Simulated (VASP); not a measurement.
# Al2Cu (Fm-3m) in VASP: further runs, part 2 of 2

VASP 6.6.1. The steps go on from the part before.

### Step 3. Vibrations by perturbation theory, PBEsol

This run uses another cell than the first one, of 13.75 Å³/atom.

Input file INCAR:

```
ALGO = Normal
EDIFF = 1E-8
ENCUT = 520
GGA = PS
IBRION = 8
ISIF = 2
ISMEAR = -1
LASPH = True
LCHARG = False
LREAL = False
LWAVE = False
NBANDS = 16
NELM = 60
NSW = 1
PREC = Accurate
SIGMA = 0.15
```

Input file KPOINTS:

```
k-points
0
Gamma
  16 16 16
```

Input file POSCAR:

```
Al2Cu
1.0
   -1.9391811728      1.9391811728      2.7424163145
    1.9391811728     -1.9391811728      2.7424163145
    1.9391811728      1.9391811728     -2.7424163145
Al Cu
2 1
Direct
    0.7500000000      0.2500000000      0.5000000000
    0.2500000000      0.7500000000      0.5000000000
    0.5000000000      0.5000000000      0.0000000000
```

Potentials or basis: VASP PAW PBE potentials, release 64 (Al, Cu).

Started as:

```console
> cat potpaw_PBE.64/Al/POTCAR potpaw_PBE.64/Cu/POTCAR > POTCAR
> mpirun -np 1 vasp_std > vasp.out
```

OUTCAR:

```text
EDIFF = 1E-8
   ENCUT = 520
   GGA = PS
   IBRION = 8
   ISIF = 2
   ISMEAR = -1
   LASPH = True
   LREAL = False
   NELM = 60
   NSW = 1
   PREC = Accurate

 ion  position               nearest neighbor table
   1  0.750  0.250  0.500-   3 2.38   3 2.38   3 2.38   3 2.38   2 2.74   2 2.74   2 2.74   2 2.74
                             2 2.74   2 2.74
   2  0.250  0.750  0.500-   3 2.38   3 2.38   3 2.38   3 2.38   1 2.74   1 2.74   1 2.74   1 2.74
                             1 2.74   1 2.74
   3  0.500  0.500  0.000-   2 2.38   1 2.38   1 2.38   2 2.38   1 2.38   2 2.38   2 2.38   1 2.38

  LATTYP: Found a face centered cubic cell.
 ALAT       =     5.4848326290

  Lattice vectors:

 A1 = (   1.9391811728,  -1.9391811728,  -2.7424163145)
 A2 = (   1.9391811728,   1.9391811728,  -2.7424163145)
 A3 = (   3.8783623456,   0.0000000000,   0.0000000000)

[... 698 lines left out ...]
  x     0.00000     0.00000     0.00000     0.00000     0.00000     0.00000
  y     0.00000     0.00000     0.00000     0.00000     0.00000     0.00000
  z     0.00000     0.00000     0.00000     0.00000     0.00000     0.00000

 SECOND DERIVATIVES (NOT SYMMETRIZED)
 ------------------------------------
               1X          1Y          1Z          2X          2Y          2Z          3X          3Y          3Z
  1X    -9.411614    0.000000    0.000000    3.584199    0.000000    0.000000    5.827415    0.000000    0.000000
  1Y     0.000000   -9.411614    0.000000    0.000000    3.584199   -0.000000    0.000000    5.827415    0.000000
  1Z     0.000000   -0.000000   -9.411614   -0.000000   -0.000000    3.584199   -0.000000    0.000000    5.827415
  2X     3.584199    0.000000    0.000000   -9.411614    0.000000    0.000000    5.827415    0.000000    0.000000
  2Y     0.000000    3.584199   -0.000000    0.000000   -9.411614    0.000000    0.000000    5.827415    0.000000
  2Z    -0.000000   -0.000000    3.584199    0.000000   -0.000000   -9.411614   -0.000000    0.000000    5.827415
  3X     5.823573    0.000000    0.000000    5.823573    0.000000    0.000000  -11.647146    0.000000   -0.000000
  3Y     0.000000    5.823573    0.000000    0.000000    5.823573    0.000000    0.000000  -11.647146    0.000000
  3Z     0.000000   -0.000000    5.823573   -0.000000   -0.000000    5.823573   -0.000000   -0.000000  -11.647146

 Eigenvectors and eigenvalues of the dynamical matrix
 ----------------------------------------------------

   1 f  =   10.849843 THz    68.171572 2PiTHz  361.911793 cm-1    44.871323 meV
             X         Y         Z           dx          dy          dz
     -0.000000  1.939181  1.371208     0.000004   -0.000010    0.707107
      1.939181 -0.000000  1.371208    -0.000004    0.000010   -0.707107
      0.000000  0.000000  2.742416    -0.000000   -0.000000    0.000000
[... 43 lines left out ...]
   9 f/i=    0.001624 THz     0.010201 2PiTHz    0.054156 cm-1     0.006714 meV
             X         Y         Z           dx          dy          dz
     -0.000000  1.939181  1.371208     0.478655   -0.011931   -0.016591
      1.939181 -0.000000  1.371208     0.478655   -0.011931   -0.016591
      0.000000  0.000000  2.742416     0.734820   -0.018316   -0.025471

--------------------------------------------------------------------------------------------------------

 ELASTIC MODULI CONTR FROM IONIC RELAXATION (kBar)
 Direction    XX          YY          ZZ          XY          YZ          ZX
 --------------------------------------------------------------------------------
 XX        -413.7513    413.7513      0.0000     -0.0000      0.0000      0.0000
 YY         413.7513   -413.7513     -0.0000      0.0000     -0.0000     -0.0000
 ZZ           0.0000     -0.0000     -0.0000      0.0000     -0.0000     -0.0000
 XY          -0.0000      0.0000      0.0000     -0.0000      0.0000      0.0000
 YZ           0.0000     -0.0000     -0.0000      0.0000   -413.7513     -0.0000
 ZX           0.0000     -0.0000     -0.0000      0.0000     -0.0000   -413.7513
 --------------------------------------------------------------------------------
```

OSZICAR:

```text
N       E                     dE             d eps       ncg     rms          rms(c)
DAV:   1     0.620900355882E+02    0.62090E+02   -0.69897E+03  4688   0.118E+03
DAV:   2    -0.129070602106E+02   -0.74997E+02   -0.66672E+02  5040   0.208E+02
DAV:   3    -0.155992661569E+02   -0.26922E+01   -0.26331E+01  6312   0.440E+01
DAV:   4    -0.156549398168E+02   -0.55674E-01   -0.55650E-01  5568   0.541E+00
[... 45 lines left out ...]
RMM:  12    -0.242597089698E+00   -0.61592E-06   -0.83451E-10 35473   0.791E-05    0.308E-06
RMM:  13    -0.242597104781E+00   -0.15083E-07   -0.82573E-10 37502   0.238E-05    0.185E-06
RMM:  14    -0.242597094483E+00    0.10298E-07   -0.83628E-10 35918   0.935E-06    0.911E-07
RMM:  15    -0.242597085839E+00    0.86442E-08   -0.82932E-10 33228   0.703E-06    0.333E-07
 Linear response finished
```

stdout:

```text
POSCAR found type information on POSCAR AlCu
 POSCAR found :  2 types and       3 ions
 scaLAPACK will be used
 -----------------------------------------------------------------------------
|                                                                             |
|                                                                             |
|     You enforced a specific xc type in the INCAR file but a different       |
|     I HOPE YOU KNOW WHAT YOU ARE DOING!                                     |
|                                                                             |
 -----------------------------------------------------------------------------

 LDA part: xc-table for (Slater+PW92), standard interpolation
 POSCAR, INCAR and KPOINTS ok, starting setup
 FFT: planning ... GRIDC
 FFT: planning ... GRID_SOFT
 FFT: planning ... GRID
 WAVECAR not read
 entering main loop
 Linear response reoptimize wavefunctions to high precision
 Linear response DOF=           2
 Linear response progress:
 first order change of Fermi-energy  -0.52994E-04
 force on displaced ion       1 direction 1 :  -9.412   0.000   0.000
 Linear response progress:
 first order change of Fermi-energy   0.72081E-05
 force on displaced ion       3 direction 1 : -11.647  -0.000  -0.000
 Linear response finished
```

It took 33 min on 1 thread of Oxide Virtual Turin-like, shared host; peak memory 1.4 GiB.

What came out:

* Highest phonon frequency at Γ: 362 cm⁻¹

Phonon frequencies in cm⁻¹ (negative: imaginary):
| q point | frequencies |
| --- | --- |
| (0.000, 0.000, 0.000) | 0 0 0 330 330 330 362 362 362 |

Caveat: the cell stands under pressure or tension, which shifts response properties; the PAW data sets were made with another functional, which shifts forces and pressure a little.

### Step 4. Elastic constants, PBEsol

Input file INCAR:

```
SYSTEM = Al2Cu
  ALGO = Normal
  EDIFF = 1E-8
  ENCUT = 600
  GGA = PS
  IBRION = 6
  ISIF = 3
  ISMEAR = -1
  LASPH = .True.
  LCHARG = .False.
  LREAL = .False.
  LWAVE = .False.
  NELM = 80
  NFREE = 2
  NSW = 1
  POTIM = 0.015
  PREC = Accurate
  SIGMA = 0.15
```

Input file KPOINTS:

```
k-points
0
Gamma
  16 16 16
  0 0 0
```

Input file POSCAR:

```
Al2Cu
1.0
   -1.8868143450      1.8868143450      2.6683584364
    1.8868143450     -1.8868143450      2.6683584364
    1.8868143450      1.8868143450     -2.6683584364
Al Cu
2 1
Direct
    0.7500000000      0.2500000000      0.5000000000
    0.2500000000      0.7500000000      0.5000000000
    0.5000000000      0.5000000000      0.0000000000
```

Potentials or basis: VASP PAW PBE potentials, release 64 (Al, Cu).

Started as:

```console
> cat potpaw_PBE.64/Al/POTCAR potpaw_PBE.64/Cu/POTCAR > POTCAR
> mpirun -np 1 vasp_std > vasp.out
```

OUTCAR:

```text
SYSTEM = Al2Cu
   EDIFF = 1E-8
   ENCUT = 600
   GGA = PS
   IBRION = 6
   ISIF = 3
   ISMEAR = -1
   LASPH = .True.
   LREAL = .False.
   NELM = 80
   NFREE = 2
   NSW = 1
   POTIM = 0.015
   PREC = Accurate

 ion  position               nearest neighbor table
   1  0.750  0.250  0.500-   3 2.31   3 2.31   3 2.31   3 2.31   2 2.67   2 2.67   2 2.67   2 2.67
                             2 2.67   2 2.67
[... 822 lines left out ...]
      0.000000  0.000000  2.668358    -0.000000   -0.000000    0.000000
[... 43 lines left out ...]
   9 f/i=    0.006588 THz     0.041394 2PiTHz    0.219752 cm-1     0.027246 meV
             X         Y         Z           dx          dy          dz
     -0.000000  1.886814  1.334179     0.013386   -0.079160   -0.472714
      1.886814 -0.000000  1.334179     0.013386   -0.079160   -0.472714
      0.000000  0.000000  2.668358     0.020518   -0.121341   -0.724602

--------------------------------------------------------------------------------------------------------

 ELASTIC MODULI CONTR FROM IONIC RELAXATION (kBar)
 Direction    XX          YY          ZZ          XY          YZ          ZX
 --------------------------------------------------------------------------------
 XX        -622.4192    622.4192      0.0000     -0.0000     -0.0000     -0.0000
 YY         622.4192   -622.4192     -0.0000      0.0000      0.0000      0.0000
 ZZ           0.0000     -0.0000     -0.0000      0.0000      0.0000     -0.0000
 XY          -0.0000      0.0000      0.0000     -0.0000     -0.0000      0.0000
 YZ          -0.0000      0.0000      0.0000     -0.0000   -622.4192      0.0000
 ZX          -0.0000      0.0000     -0.0000      0.0000      0.0000   -622.4192
 --------------------------------------------------------------------------------

 TOTAL ELASTIC MODULI (kBar)
 Direction    XX          YY          ZZ          XY          YZ          ZX
 --------------------------------------------------------------------------------
 XX        3181.6227   1436.2065   1484.8824     -0.0000     -0.0000     -0.0000
 YY        1436.2065   3181.6227   1484.8824     -0.0000      0.0000      0.0000
 ZZ        1484.8824   1484.8824   3132.9469      0.0000      0.0000     -0.0000
 XY          -0.0000     -0.0000      0.0000    824.0323     -0.0000      0.0000
 YZ          -0.0000      0.0000      0.0000     -0.0000    872.7081      0.0000
 ZX          -0.0000      0.0000     -0.0000      0.0000      0.0000    872.7081
 --------------------------------------------------------------------------------
```

OSZICAR:

```text
N       E                     dE             d eps       ncg     rms          rms(c)
DAV:   1     0.776204944380E+02    0.77620E+02   -0.80576E+03  3488   0.181E+03
DAV:   2    -0.110919389662E+02   -0.88712E+02   -0.83169E+02  3508   0.278E+02
DAV:   3    -0.151932715141E+02   -0.41013E+01   -0.38767E+01  4620   0.746E+01
[... 201 lines left out ...]
DAV:   5    -0.122137020360E+02    0.35549E-04   -0.50722E-05 24088   0.191E-01    0.245E-02
DAV:   6    -0.122136917699E+02    0.10266E-04   -0.28614E-05 23424   0.130E-01    0.475E-03
DAV:   7    -0.122136918720E+02   -0.10208E-06   -0.12401E-06 23912   0.203E-02    0.227E-03
DAV:   8    -0.122136919031E+02   -0.31086E-07   -0.27628E-08 13324   0.518E-03    0.653E-04
DAV:   9    -0.122136918997E+02    0.33697E-08   -0.98170E-09  9180   0.116E-03
  17 F= -.12213692E+02 E0= -.12186355E+02  d E =-.546740E-01
```

Run time: 71 min. Hardware: 1 thread of Oxide Virtual Turin-like, shared host; peak memory 1.1 GiB.

What came out:

```
Elastic constants C11, C12, C44 : 353, 179, 87 GPa
Voigt bulk modulus              : 239 GPa
Highest phonon frequency at Γ   : 412 cm⁻¹
```

Phonon frequencies in cm⁻¹ (negative: imaginary):
```tsv
q point	frequencies
(0.000, 0.000, 0.000)	0 0 0 373 373 373 412 412 412
```

Elastic tensor in Voigt notation (GPa, in the Cartesian axes of the cell as first typed):
```
353 179 184   0   0   0
179 353 184   0   0   0
184 184 349   0   0   0
  0   0   0  87   0   0
  0   0   0   0  87   0
  0   0   0   0   0  82
```

Clamped-ion elastic tensor (GPa):
```
416 117 184   0   0   0
117 416 184   0   0   0
184 184 349   0   0   0
  0   0   0 150   0   0
  0   0   0   0 150   0
  0   0   0   0   0  82
```

Pressure term: the cell is under a pressure of 35.3 GPa, the mean of the first three numbers on OUTCAR's first "in kB" line. With IBRION = 6, VASP's tables follow a convention in which the nine constants of the upper-left block (C11, C12, …, C33) lack the cell's pressure, while stability, moduli and sound speeds follow from the slopes of stress against strain, which include it. So 35.3 GPa was added to those nine, and the others, such as C44, are unchanged. That makes C11 353 GPa in place of 318, and the Voigt bulk modulus 239 GPa in place of 203. The table in the OUTCAR excerpt is as VASP printed it.

Caveat: the cell is under stress, which shifts elastic constants; the PAW data sets were made with another functional, which shifts forces and pressure a little.
